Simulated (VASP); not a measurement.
# NaAl15HN16 (a cell with a defect) in VASP: a series of runs, part 2 of 2

VASP 6.6.1. The steps go on from the part before.

### Step 3. Single point, r2SCAN

POSCAR

```
NaAl15HN16
1.0
    6.2595139128      0.0000000578      0.0000000000
   -3.1297570064      5.4208980350      0.0000000000
    0.0000000000      0.0000000000     10.0348065929
Al Na N H
15 1 16 1
Direct
    0.3304922321      0.1708090240      0.2394628362
    0.3325225956      0.1686913096      0.7546928377
    0.1647772499      0.3364755633      0.9934493347
    0.3319918579      0.6688329969      0.2513967985
    0.1579330574      0.8179509383      0.5027571257
    0.3318659909      0.6660020296      0.7524863074
    0.1641667460      0.8339676958      1.0008867185
    0.8324648627      0.1692949997      0.2513650354
    0.6834143815      0.3432807123      0.5027314384
    0.8350671919      0.1692220728      0.7524935682
    0.6672999405      0.3371441879      1.0008809996
    0.8318633430      0.6693648146      0.2508199038
    0.6618210985      0.8393602277      0.4987935805
    0.8309899339      0.6703191224      0.7506644957
    0.6649725398      0.8362888519      1.0015808912
    0.1779532236      0.3233035082      0.5024841218
    0.3587432162      0.1426227473      0.4260300573
    0.1656530888      0.3356948036      0.1861306044
    0.3338720611      0.1673557769      0.9446572767
    0.1680693920      0.3329239775      0.7176041189
    0.3445449524      0.6957314429      0.4334589856
    0.1629086063      0.8321494888      0.1876792944
    0.3334210539      0.6757064546      0.9428870001
    0.1661117518      0.8340103459      0.6918429396
    0.8054945895      0.1565606797      0.4334244950
    0.6690051565      0.3382148393      0.1876555371
    0.8255158112      0.1678191861      0.9429072569
    0.6673166462      0.3351350282      0.6918503524
    0.8300575925      0.6711592070      0.4407956949
    0.6678012976      0.8334416739      0.1884895067
    0.8304469943      0.6707730307      0.9394959026
    0.6661508983      0.8347642952      0.6919503583
    0.4528937145      0.0481560847      0.3996750647
```

INCAR.step1

```
PREC = Accurate
ENCUT = 580
ISMEAR = -1
SIGMA = 0.01
LREAL = Auto
LASPH = True
NELM = 120
NELECT = 134.0
NBANDS = 88
GGA = PE
ALGO = Normal
EDIFF = 1E-5
LWAVE = True
LCHARG = False
GGA_COMPAT = False
```

INCAR.step2

```
PREC = Accurate
ENCUT = 580
EDIFF = 1E-6
ISMEAR = -1
SIGMA = 0.01
LREAL = Auto
LASPH = True
NELM = 120
ALGO = Normal
ISIF = 2
LWAVE = False
LCHARG = False
METAGGA = R2SCAN
LMIXTAU = True
NELECT = 134.0
NBANDS = 88
ISTART = 1
GGA_COMPAT = False
```

KPOINTS

```
Automatic mesh
0
Gamma
  1 1 1
  0.25 0.25 0.25
```

Potentials or basis: VASP PAW PBE potentials, release 64 (Al, Na_pv, N, H).

Run with:

```bash
$ cat potpaw_PBE.64/Al/POTCAR potpaw_PBE.64/Na_pv/POTCAR potpaw_PBE.64/N/POTCAR potpaw_PBE.64/H/POTCAR > POTCAR
$ cp INCAR.step1 INCAR
$ mpirun -np 1 vasp_std > vasp.out
$ cp INCAR.step2 INCAR
$ mpirun -np 1 vasp_std > vasp.out
```

OUTCAR:

```text
PREC = Accurate
   ENCUT = 580
   EDIFF = 1E-6
   ISMEAR = -1
   LREAL = Auto
   LASPH = True
   NELM = 120
   ISIF = 2
   METAGGA = R2SCAN
   NELECT = 134.0
   ISTART = 1

 ion  position               nearest neighbor table
   1  0.330  0.171  0.239-  18 1.87  17 1.90  26 1.91  22 1.91  33 2.09  11 3.01   7 3.01   3 3.05
                             8 3.11   4 3.12  12 3.13  12 3.13   4 3.15   8 3.15   5 3.26   9 3.26
   2  0.333  0.169  0.755-  20 1.82  19 1.91  24 1.92  28 1.92   3 3.01  16 3.04   7 3.07  11 3.07
                             6 3.12  10 3.12  14 3.13  14 3.13  10 3.14   6 3.14   5 3.16   9 3.16
   3  0.165  0.336  0.993-  19 1.90  23 1.91  27 1.91  18 1.93   6 3.01  10 3.01   2 3.01   1 3.05
                             7 3.12  11 3.12  15 3.13  15 3.13  11 3.14   7 3.14   8 3.15   4 3.15
   4  0.332  0.669  0.251-  21 1.83  22 1.91  18 1.92  30 1.93  13 3.06   5 3.07  15 3.09   7 3.09
                             1 3.12   8 3.13  12 3.13  12 3.13   8 3.13   1 3.15   3 3.15
   5  0.158  0.818  0.503-  21 1.82  29 1.89  24 1.90  17 1.94  33 1.97   9 2.97  14 3.06   6 3.07
                             4 3.07  12 3.09  13 3.09   2 3.16  13 3.17   1 3.26   9 3.29
   6  0.332  0.666  0.752-  20 1.84  24 1.91  32 1.91  23 1.91   3 3.01   5 3.07  15 3.08   7 3.09
                            10 3.11  14 3.11  13 3.11   2 3.12   2 3.14  14 3.15  10 3.15
   7  0.164  0.834  0.001-  23 1.87  22 1.87  19 1.89  31 1.91   1 3.01   2 3.07   6 3.09  12 3.09
                            14 3.09   4 3.09  11 3.11   3 3.12  15 3.13  15 3.13   3 3.14  11 3.15
   8  0.832  0.169  0.251-  25 1.83  26 1.91  18 1.92  30 1.93  13 3.06   9 3.07  15 3.09  11 3.09
                             1 3.11   4 3.13  12 3.13  12 3.13   4 3.13   1 3.15   3 3.15
   9  0.683  0.343  0.503-  25 1.82  29 1.89  28 1.90  17 1.94  33 1.97   5 2.97  14 3.06  10 3.07
                             8 3.07  12 3.09  13 3.09   2 3.16  13 3.18   1 3.26   5 3.29
  10  0.835  0.169  0.752-  20 1.84  28 1.91  27 1.91  32 1.91   3 3.01   9 3.07  15 3.08  11 3.09
                             6 3.11  14 3.11  13 3.11   2 3.12   2 3.14  14 3.15   6 3.15
  11  0.667  0.337  0.001-  27 1.87  26 1.87  19 1.89  31 1.91   1 3.01   2 3.07  10 3.09  12 3.09
                            14 3.09   8 3.09   7 3.11   3 3.12  15 3.13  15 3.13   3 3.14   7 3.15
  12  0.832  0.669  0.251-  30 1.89  22 1.90  26 1.90  29 1.91   9 3.09   5 3.09  15 3.09  11 3.09
                             7 3.09  13 3.10   4 3.13   8 3.13   1 3.13   8 3.13   1 3.13   4 3.13
  13  0.662  0.839  0.499-  25 1.84  21 1.84  29 1.91  32 1.94   4 3.06   8 3.06   9 3.09   5 3.09
                            12 3.10  10 3.11   6 3.11  14 3.12   5 3.17   9 3.18
  14  0.831  0.670  0.751-  32 1.88  31 1.89  24 1.91  28 1.91   5 3.06   9 3.06  11 3.09   7 3.09
                            15 3.09  10 3.11   6 3.11  13 3.12   2 3.13   2 3.13   6 3.15  10 3.15
  15  0.665  0.836  0.002-  30 1.88  27 1.89  23 1.89  31 1.90  10 3.08   6 3.08  12 3.09   8 3.09
                             4 3.09  14 3.09   7 3.13  11 3.13   3 3.13   3 3.13  11 3.13   7 3.13
  16  0.178  0.323  0.502-  17 2.10  21 2.14  25 2.14  20 2.16   2 3.04
  17  0.359  0.143  0.426-  33 1.06   1 1.90   9 1.94   5 1.94  16 2.10
  18  0.166  0.336  0.186-   1 1.87   4 1.92   8 1.92   3 1.93
  19  0.334  0.167  0.945-   7 1.89  11 1.89   3 1.90   2 1.91
  20  0.168  0.333  0.718-   2 1.82  10 1.84   6 1.84  16 2.16
  21  0.345  0.696  0.433-   5 1.82   4 1.83  13 1.84  16 2.14
  22  0.163  0.832  0.188-   7 1.87  12 1.90   1 1.91   4 1.91
  23  0.333  0.676  0.943-   7 1.87  15 1.89   3 1.91   6 1.91
[... 8 lines left out ...]
  32  0.666  0.835  0.692-  14 1.88   6 1.91  10 1.91  13 1.94
  33  0.453  0.048  0.400-  17 1.06   5 1.97   9 1.97   1 2.09

  LATTYP: Found a hexagonal cell.
 ALAT       =     6.2595139128
 C/A-ratio  =     1.6031287306

  Lattice vectors:

 A1 = (   6.2595139128,   0.0000000578,   0.0000000000)
 A2 = (  -3.1297570064,   5.4208980350,   0.0000000000)
 A3 = (   0.0000000000,   0.0000000000,  10.0348065929)

Analysis of symmetry for initial positions (statically):
=====================================================================
 Subroutine PRICEL returns:
 Original cell was already a primitive cell.

 Routine SETGRP: Setting up the symmetry group for a
 hexagonal supercell.

[... 156 lines left out ...]
   LNONCOLLINEAR =      F non collinear calculations
   LSORBIT =      F    spin-orbit coupling
   LASPH  =      T    aspherical Exc in radial PAW
   ENCUT  =  580.0 eV  42.63 Ry    6.53 a.u.  12.29 12.29 19.71*2*pi/ulx,y,z
   NELM   =    120;   NELMIN=  2; NELMDL=  0     # of ELM steps
   EDIFF  = 0.1E-05   stopping-criterion for ELM
   LREAL  =      T    real-space projection
   EDIFFG = 0.1E-04   stopping-criterion for IOM
   NSW    =      0    number of steps for IOM
   IBRION =     -1    ionic relax: 0-MD 1-quasi-New 2-CG
   NFREE  =      0    steps in history (QN), initial steepest desc. (CG)
   ISIF   =      2    stress and relaxation
   ISYM   =      2    0-nonsym 1-usesym 2-fastsym
   POTIM  = 0.5000    time-step for ionic-motion
   TEBEG  =    0.0;   TEEND  =   0.0 temperature during run
   PSTRESS=    0.0 pullay stress
   NELECT =     134.0000    total number of electrons
   NUPDOWN=      -1.0000    fix difference up-down
   EMIN   =  10.00;   EMAX   =-10.00  energy-range for DOS
   EFERMI =   0.00;   METHOD = LEGACY
   ISMEAR =    -1;   SIGMA  =   0.01  broadening in eV -4-tet -1-fermi 0-gaus
   EFERMI_NEDOS =   21; number of points for ismear=-14 and -15
   IALGO  =     38    algorithm
   IMIX   =      4    mixing-type and parameters
     AMIX     =   0.40;   BMIX     =  1.00
     AMIX_MAG =   1.60;   BMIX_MAG =  1.00
  volume/ion in A,a.u.               =      10.32        69.63
  Fermi-wavevector in a.u.,A,eV,Ry     =   1.199691  2.267088 19.582308  1.439259
  Thomas-Fermi vector in A             =   2.335547
   LORBIT       =      0    0 simple, 1 ext, 2 COOP (PROOUT), +10 PAW based schemes
   METAGGA = R2SCAN    functional components
   LHFCALC =     F    Hartree Fock is set to
   AEXX    =    0.0000 exact exchange contribution
   IVDW    =     0    specifies the selected vdW correction
   LEPSILON=     F    determine dielectric tensor
   LRPA    =     F    only Hartree local field effects (RPA)
 non-spin polarized calculation
  energy-cutoff  :      580.00
  volume of cell :      340.50
 maximum number of plane-waves:     10794
 NGX is ok and might be reduce to    50

 number of electron     134.0000004 magnetization

 Free energy of the ion-electron system (eV)
  ---------------------------------------------------
  ext. energy  EPLUGINS =         0.00000000
  ---------------------------------------------------
  free energy    TOTEN  =      -298.14464443 eV

  energy without entropy =     -298.14464443  energy(sigma->0) =     -298.14464443

 E-fermi :   6.5750     XC(G=0): -11.3703

 val. band max:        6.3432164177   @ k =   0.2500   0.5000   0.2500
 cond. band min:      11.5162810490   @ k =   0.5000   0.2500   0.2500
 fundamental gap:      5.1730646313
 Fermi energy:         6.5749893152

 k-point     1 :       0.2500    0.2500    0.2500
  band No.  band energies     occupation
      1     -15.5235      2.00000
      2     -15.4663      2.00000
      3     -15.4587      2.00000
      4     -10.6598      2.00000
      5      -9.8643      2.00000
      6      -9.4304      2.00000
[... 481 lines left out ...]
     78      13.1092      0.00000
     79      13.3546      0.00000
 [bands above 79 left out]

------------------------ aborting loop because EDIFF is reached ----------------------------------------

  FORCE on cell =-STRESS in cart. coord.  units (eV):
  Direction    XX          YY          ZZ          XY          YZ          ZX
  --------------------------------------------------------------------------------------
  -------------------------------------------------------------------------------------
  Total        8.5133108      7.9622283     17.7880550     -0.4569720     -0.2375605      0.3666417
  in kB       40.0579036     37.4648804     83.6985990     -2.1502025     -1.1177994      1.7251686
  external PRESSURE =      53.7404610 kB  Pullay stress =       0.0000000 kB

 VOLUME and BASIS-vectors are now :
 -----------------------------------------------------------------------------
  energy-cutoff  :      580.00
  volume of cell :      340.50
      direct lattice vectors                 reciprocal lattice vectors
     6.259513913  0.000000058  0.000000000     0.159756813  0.092235641  0.000000000
    -3.129757006  5.420898035  0.000000000    -0.000000002  0.184471279  0.000000000
     0.000000000  0.000000000 10.034806593     0.000000000  0.000000000  0.099653141

 POSITION                                       TOTAL-FORCE (eV/Angst)
 -----------------------------------------------------------------------------------
      1.53413      0.92594      2.40296         0.121033     -0.076249      0.077100
      1.55347      0.91446      7.57320         0.094730     -0.049756      0.004622
     -0.02166      1.82400      9.96907        -0.127760      0.073273      0.005943
     -0.01518      3.62568      2.52272         0.142469     -0.063273      0.040978
     -1.57140      4.43403      5.04507        -0.017011      0.195433     -0.045519
     -0.00710      3.61033      7.55105         0.104753     -0.123887      0.019772
[... 25 lines left out ...]
      1.55717      4.52517      6.94359        -0.182387      0.119161     -0.114676
      2.68418      0.26105      4.01066        -0.223031      0.131760      0.095721
 -----------------------------------------------------------------------------------
    total drift:                                0.034521     -0.023252     -0.022117

  FREE ENERGIE OF THE ION-ELECTRON SYSTEM (eV)
  ---------------------------------------------------
  free  energy   TOTEN  =      -298.1446444329 eV

  energy  without entropy=     -298.1446444329  energy(sigma->0) =     -298.14464443
```

It took 18 min on 1 thread of Intel Xeon (Emerald Rapids), shared host; peak memory 0.61 GiB.

What came out:

| Item | Value |
| --- | --- |
| Free energy | -298.1446 eV |
| Largest force | 0.498 eV/Å |

Forces on the atoms (eV/Å):
```
Al   0.121 -0.076  0.077
Al   0.095 -0.050  0.005
Al  -0.128  0.073  0.006
Al   0.142 -0.063  0.041
Al  -0.017  0.195 -0.046
Al   0.105 -0.124  0.020
Al  -0.099  0.091  0.013
Al   0.127 -0.097  0.043
Al  -0.182 -0.084 -0.041
Al   0.160 -0.036  0.021
Al  -0.130  0.034  0.010
Al   0.084 -0.053  0.001
Al  -0.097  0.051 -0.023
Al   0.138 -0.086  0.008
Al  -0.133  0.075  0.036
Na  -0.045  0.028 -0.001
N    0.427 -0.252 -0.049
N   -0.200  0.112 -0.004
N    0.201 -0.114  0.027
N   -0.231  0.141  0.087
N    0.097 -0.033 -0.068
N   -0.164  0.133 -0.039
N    0.198 -0.125 -0.032
N   -0.165  0.076  0.060
N    0.077 -0.060 -0.065
N   -0.192  0.089 -0.035
N    0.208 -0.109 -0.033
N   -0.158  0.103  0.057
N    0.151 -0.087  0.006
N   -0.164  0.095 -0.044
N    0.179 -0.098 -0.019
N   -0.182  0.119 -0.115
H   -0.223  0.132  0.096
```

Caveat: the k points lie up to 0.58 Å⁻¹ apart; the cell carries a net charge on a neutralising background, which shifts energy and pressure; the cell is charged against a uniform background, so pressure and absolute levels hang on convention; the PAW data sets were made with another functional, which shifts forces and pressure a little.
